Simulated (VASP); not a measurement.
# P (P6_3/mmc) in VASP: single point with PBEsol

Aim: the single point of P with PBEsol.

Everything below comes from runs of VASP 6.6.1. Logs are shortened: lines on timing, memory, paths and dates and some standing lists are left out, and cuts for length are marked.

**1. The cell of the first run**

The structure is hexagonal, space group P6_3/mmc (No. 194). The conventional cell has a = 3.234 Å, b = 3.234 Å, c = 3.198 Å, α = 90.00°, β = 90.00°, γ = 120.00°. P (site symmetry -6m2) has 14 P at 2.46 to 3.23 Å within 3.3 Å.

This isn't the form of P at room conditions, which is orthorhombic.

**2. Single point, PBEsol**

The input, INCAR:

```
PREC = Accurate
ENCUT = 500
EDIFF = 1E-6
ISMEAR = -1
SIGMA = 0.1
LREAL = False
LASPH = True
NELM = 120
ALGO = Normal
ISIF = 2
LWAVE = False
LCHARG = False
GGA = PS
NBANDS = 12
GGA_COMPAT = False
```

The input, KPOINTS:

```
Automatic mesh
0
Gamma
  13 13 7
```

The input, POSCAR:

```
P
1.0
    3.2341853297      0.0000000000      0.0000000000
   -1.6170926648      2.8008866560      0.0000000000
    0.0000000000      0.0000000000      3.1980375448
P
2
Direct
    0.3333333333      0.6666666667      0.2500000000
    0.6666666667      0.3333333333      0.7500000000
```

Potentials or basis: VASP PAW PBE potentials, release 64 (P).

The run is started by

```sh
$ cat potpaw_PBE.64/P/POTCAR > POTCAR
$ mpirun -np 1 vasp_std > vasp.out
```

OUTCAR:

```text
PREC = Accurate
   ENCUT = 500
   EDIFF = 1E-6
   ISMEAR = -1
   LREAL = False
   LASPH = True
   NELM = 120
   ISIF = 2
   GGA = PS

 ion  position               nearest neighbor table
   1  0.333  0.667  0.250-   2 2.46   2 2.46   2 2.46   2 2.46   2 2.46   2 2.46
   2  0.667  0.333  0.750-   1 2.46   1 2.46   1 2.46   1 2.46   1 2.46   1 2.46

  LATTYP: Found a hexagonal cell.
 ALAT       =     3.2341853297
 C/A-ratio  =     0.9888232178

  Lattice vectors:

 A1 = (   3.2341853297,   0.0000000000,   0.0000000000)
 A2 = (  -1.6170926648,   2.8008866560,   0.0000000000)
 A3 = (   0.0000000000,   0.0000000000,   3.1980375448)

Analysis of symmetry for initial positions (statically):
=====================================================================
 Subroutine PRICEL returns:
 Original cell was already a primitive cell.

 Routine SETGRP: Setting up the symmetry group for a
 hexagonal supercell.

 Subroutine GETGRP returns: Found 24 space group operations
 (whereof 12 operations were pure point group operations)
 out of a pool of 24 trial point group operations.

The static configuration has the point symmetry D_3d.
 The point group associated with its full space group is D_6h.

Analysis of symmetry for dynamics (positions and initial velocities):
=====================================================================
 Subroutine PRICEL returns:
 Original cell was already a primitive cell.

 Routine SETGRP: Setting up the symmetry group for a
 hexagonal supercell.

 Subroutine GETGRP returns: Found 24 space group operations
 (whereof 12 operations were pure point group operations)
 out of a pool of 24 trial point group operations.

The dynamic configuration has the point symmetry D_3d.
 The point group associated with its full space group is D_6h.

 Subroutine INISYM returns: Found 24 space group operations
 (whereof 12 operations are pure point group operations),
 and found     1 'primitive' translations

----------------------------------------------------------------------------------------

                                     Primitive cell

  volume of cell :      28.9697

  direct lattice vectors                    reciprocal lattice vectors
     3.234185330  0.000000000  0.000000000     0.309196876  0.178514900  0.000000000
    -1.617092665  2.800886656  0.000000000     0.000000000  0.357029799  0.000000000
     0.000000000  0.000000000  3.198037545     0.000000000  0.000000000  0.312691764

  length of vectors
     3.234185330  3.234185330  3.198037545     0.357029799  0.357029799  0.312691764

  position of ions in fractional coordinates (direct lattice)
     0.333333333  0.666666667  0.250000000
     0.666666667  0.333333333  0.750000000

  ion indices of the primitive-cell ions
   primitive index   ion index
                 1           1
                 2           2

----------------------------------------------------------------------------------------

 KPOINTS: Automatic mesh

Automatic generation of k-mesh.
 Grid dimensions read from file:
 generate k-points for:   13   13    7

 Generating k-lattice:

  Cartesian coordinates                     Fractional coordinates (reciprocal lattice)
     0.023784375  0.013731915  0.000000000     0.076923077  0.000000000  0.000000000
     0.000000000  0.027463831  0.000000000     0.000000000  0.076923077  0.000000000
     0.000000000  0.000000000  0.044670252     0.000000000  0.000000000  0.142857143

  Length of vectors
     0.027463831  0.027463831  0.044670252

  Shift w.r.t. Gamma in fractional coordinates (k-lattice)
     0.000000000  0.000000000  0.000000000

 Subroutine IBZKPT returns following result:
 ===========================================

 Found     84 irreducible k-points:

 Following reciprocal coordinates:
            Coordinates               Weight
  0.000000  0.000000  0.000000      1.000000
  0.076923  0.000000  0.000000      6.000000
  0.153846  0.000000  0.000000      6.000000
  0.230769  0.000000  0.000000      6.000000
  0.307692  0.000000  0.000000      6.000000
  0.384615  0.000000  0.000000      6.000000
[... 16 lines left out ...]
  0.076923  0.000000  0.142857     12.000000
  0.153846  0.000000  0.142857     12.000000
 [... further k-points ...]
   k-points           NKPTS =     84   k-points in BZ     NKDIM =     84   number of bands    NBANDS=     12
   number of dos      NEDOS =    301   number of ions     NIONS =      2
   total plane-waves  NPLWV =  13824
   dimension x,y,z NGX =    24 NGY =   24 NGZ =   24
   dimension x,y,z NGXF=    48 NGYF=   48 NGZF=   48
   ions per type =               2
   NGX,Y,Z   is equivalent  to a cutoff of  12.34, 12.34, 12.48 a.u.
   NGXF,Y,Z  is equivalent  to a cutoff of  24.67, 24.67, 24.95 a.u.
 SYSTEM =  unknown system
   PREC   = accura    normal or accurate (medium, high low for compatibility)
   ISTART =      0    job   : 0-new  1-cont  2-samecut
   ICHARG =      2    charge: 1-file 2-atom 10-const
   ISPIN  =      1    spin polarized calculation?
   LNONCOLLINEAR =      F non collinear calculations
   LSORBIT =      F    spin-orbit coupling
   LASPH  =      T    aspherical Exc in radial PAW
   ENCUT  =  500.0 eV  36.75 Ry    6.06 a.u.   5.90  5.90  5.83*2*pi/ulx,y,z
   NELM   =    120;   NELMIN=  2; NELMDL= -5     # of ELM steps
   EDIFF  = 0.1E-05   stopping-criterion for ELM
   LREAL  =      F    real-space projection
   EDIFFG = 0.1E-04   stopping-criterion for IOM
   NSW    =      0    number of steps for IOM
   IBRION =     -1    ionic relax: 0-MD 1-quasi-New 2-CG
   NFREE  =      0    steps in history (QN), initial steepest desc. (CG)
   ISIF   =      2    stress and relaxation
   ISYM   =      2    0-nonsym 1-usesym 2-fastsym
   POTIM  = 0.5000    time-step for ionic-motion
   TEBEG  =    0.0;   TEEND  =   0.0 temperature during run
   PSTRESS=    0.0 pullay stress
   NELECT =      10.0000    total number of electrons
   NUPDOWN=      -1.0000    fix difference up-down
   EMIN   =  10.00;   EMAX   =-10.00  energy-range for DOS
   EFERMI =   0.00;   METHOD = LEGACY
   ISMEAR =    -1;   SIGMA  =   0.10  broadening in eV -4-tet -1-fermi 0-gaus
   EFERMI_NEDOS =   21; number of points for ismear=-14 and -15
   IALGO  =     38    algorithm
   IMIX   =      4    mixing-type and parameters
     AMIX     =   0.40;   BMIX     =  1.00
     AMIX_MAG =   1.60;   BMIX_MAG =  1.00
  volume/ion in A,a.u.               =      14.48        97.75
  Fermi-wavevector in a.u.,A,eV,Ry     =   1.148401  2.170163 17.943696  1.318824
  Thomas-Fermi vector in A             =   2.285076
   LORBIT       =      0    0 simple, 1 ext, 2 COOP (PROOUT), +10 PAW based schemes
   GGA     = PS    functional components
   LHFCALC =     F    Hartree Fock is set to
   AEXX    =    0.0000 exact exchange contribution
   IVDW    =     0    specifies the selected vdW correction
   LEPSILON=     F    determine dielectric tensor
   LRPA    =     F    only Hartree local field effects (RPA)
 non-spin polarized calculation
  energy-cutoff  :      500.00
  volume of cell :       28.97
 maximum number of plane-waves:       747
 NGX is ok and might be reduce to    24

 number of electron      10.0000000 magnetization

 number of electron       9.9999999 magnetization

 Free energy of the ion-electron system (eV)
  ---------------------------------------------------
  ext. energy  EPLUGINS =         0.00000000
  ---------------------------------------------------
  free energy    TOTEN  =       -10.97064450 eV

  energy without entropy =      -10.94600168  energy(sigma->0) =      -10.95832309

 E-fermi :   9.7728     XC(G=0): -11.4254

 val. band max:        9.7395398637   @ k =   0.0769   0.0769   0.4286
 cond. band min:       9.7854204689   @ k =   0.4615   0.0000   0.4286
 fundamental gap:      0.0458806052
 Fermi energy:         9.7727880714

 k-point     1 :       0.0000    0.0000    0.0000
  band No.  band energies     occupation
      1      -6.9455      2.00000
      2       5.5220      2.00000
      3       6.5732      2.00000
      4       8.0519      2.00000
      5       8.0519      2.00000
      6      12.0292      0.00000
      7      12.0292      0.00000
      8      12.3793      0.00000
      9      18.2599      0.00000
     10      18.4072      0.00000
     11      21.4437      0.00000
     12      21.4438      0.00000

 k-point     2 :       0.0769    0.0000    0.0000
  band No.  band energies     occupation
      1      -6.8451      2.00000
      2       5.6119      2.00000
      3       6.0305      2.00000
      4       7.7924      2.00000
      5       7.9340      2.00000
      6      11.8063      0.00000
      7      12.4273      0.00000
      8      13.0681      0.00000
      9      17.5427      0.00000
     10      18.7831      0.00000
     11      21.2252      0.00000
     12      21.7836      0.00000

 k-point     3 :       0.1538    0.0000    0.0000
  band No.  band energies     occupation
      1      -6.5453      2.00000
      2       4.6387      2.00000
      3       5.8798      2.00000
      4       7.2342      2.00000
      5       7.9803      2.00000
      6      11.2666      0.00000
      7      13.3759      0.00000
      8      14.5978      0.00000
      9      16.1452      0.00000
     10      18.8812      0.00000
     11      20.7215      0.00000
     12      21.4897      0.00000

 k-point     4 :       0.2308    0.0000    0.0000
  band No.  band energies     occupation
      1      -6.0513      2.00000
      2       2.9772      2.00000
      3       6.3191      2.00000
      4       6.6514      2.00000
      5       8.1583      2.00000
      6      10.8341      0.00005
      7      14.5124      0.00000
      8      14.6316      0.00000
      9      16.0650      0.00000
     10      18.1976      0.00000
     11      20.1631      0.00000
     12      21.3075      0.00000

 k-point     5 :       0.3077    0.0000    0.0000
  band No.  band energies     occupation
      1      -5.3763      2.00000
      2       1.3313      2.00000
      3       6.1666      2.00000
      4       6.9129      2.00000
      5       8.2674      2.00000
      6      10.7987      0.00007
      7      13.1704      0.00000
      8      15.5406      0.00000
      9      15.7358      0.00000
     10      19.1188      0.00000
     11      19.6829      0.00000
     12      21.5568      0.00000
[... 228 lines left out ...]
      1      -2.6546      2.00000
      2      -1.6792      2.00000
      3       2.1985      2.00000
      4       9.2627      1.98790
      5      10.1510      0.04452
      6      11.7312      0.00000
      7      12.6065      0.00000
      8      14.6494      0.00000
      9      16.2361      0.00000
     10      16.8249      0.00000
     11      17.5607      0.00000
     12      19.5345      0.00000

 k-point    22 :       0.0000    0.0000    0.1429
  band No.  band energies     occupation
      1      -6.6636      2.00000
      2       2.8236      2.00000
      3       8.2976      2.00000
      4       8.2976      2.00000
      5       8.9739      1.99932
      6      12.1648      0.00000
      7      12.1648      0.00000
      8      13.3961      0.00000
      9      17.4909      0.00000
     10      18.5951      0.00000
     11      18.5951      0.00000
     12      18.7172      0.00000

 k-point    23 :       0.0769    0.0000    0.1429
  band No.  band energies     occupation
      1      -6.5634      2.00000
      2       2.8947      2.00000
      3       7.0820      2.00000
      4       8.0408      2.00000
      5       9.6755      1.45152
      6      12.0273      0.00000
      7      12.5261      0.00000
      8      13.8496      0.00000
      9      16.3092      0.00000
     10      18.4362      0.00000
     11      18.9403      0.00000
     12      19.8196      0.00000

 k-point    24 :       0.1538    0.0000    0.1429
  band No.  band energies     occupation
      1      -6.2642      2.00000
      2       3.0579      2.00000
      3       5.4538      2.00000
      4       7.4873      2.00000
      5      10.0007      0.18570
      6      11.7534      0.00000
      7      13.3343      0.00000
      8      14.4663      0.00000
      9      15.3526      0.00000
     10      18.1933      0.00000
     11      19.2367      0.00000
     12      21.2537      0.00000

 [... further k-points ...]

------------------------ aborting loop because EDIFF is reached ----------------------------------------

  FORCE on cell =-STRESS in cart. coord.  units (eV):
  Direction    XX          YY          ZZ          XY          YZ          ZX
  --------------------------------------------------------------------------------------
  -------------------------------------------------------------------------------------
  Total        0.0173795      0.0173795      0.0301077      0.0000000      0.0000000      0.0000000
  in kB        0.9611804      0.9611804      1.6651131      0.0000000      0.0000000      0.0000000
  external PRESSURE =       1.1958246 kB  Pullay stress =       0.0000000 kB

 VOLUME and BASIS-vectors are now :
 -----------------------------------------------------------------------------
  energy-cutoff  :      500.00
  volume of cell :       28.97
      direct lattice vectors                 reciprocal lattice vectors
     3.234185330  0.000000000  0.000000000     0.309196876  0.178514900  0.000000000
    -1.617092665  2.800886656  0.000000000     0.000000000  0.357029799  0.000000000
     0.000000000  0.000000000  3.198037545     0.000000000  0.000000000  0.312691764

 POSITION                                       TOTAL-FORCE (eV/Angst)
 -----------------------------------------------------------------------------------
     -0.00000      1.86726      0.79951         0.000000      0.000000      0.000000
      1.61709      0.93363      2.39853        -0.000000      0.000000      0.000000
 -----------------------------------------------------------------------------------
    total drift:                                0.000000     -0.000000      0.000000

  FREE ENERGIE OF THE ION-ELECTRON SYSTEM (eV)
  ---------------------------------------------------
  free  energy   TOTEN  =       -10.9706444991 eV

  energy  without entropy=      -10.9460016783  energy(sigma->0) =      -10.95832309
```

Run time: 11 s. Hardware: 1 thread of Intel Xeon (Emerald Rapids), shared host; peak memory 0.14 GiB.

Results:

| Quantity | Value |
| --- | --- |
| Free energy | -10.9706 eV |
| Pressure | 0.1 GPa |
| Band gap on the k mesh | zero (bands 5 and 6 overlap by 4.94 eV) |

Caveat: the PAW data sets were made with another functional, which shifts forces and pressure a little.

The gap in the log of VASP goes by the Fermi energy; the results here count the filled bands.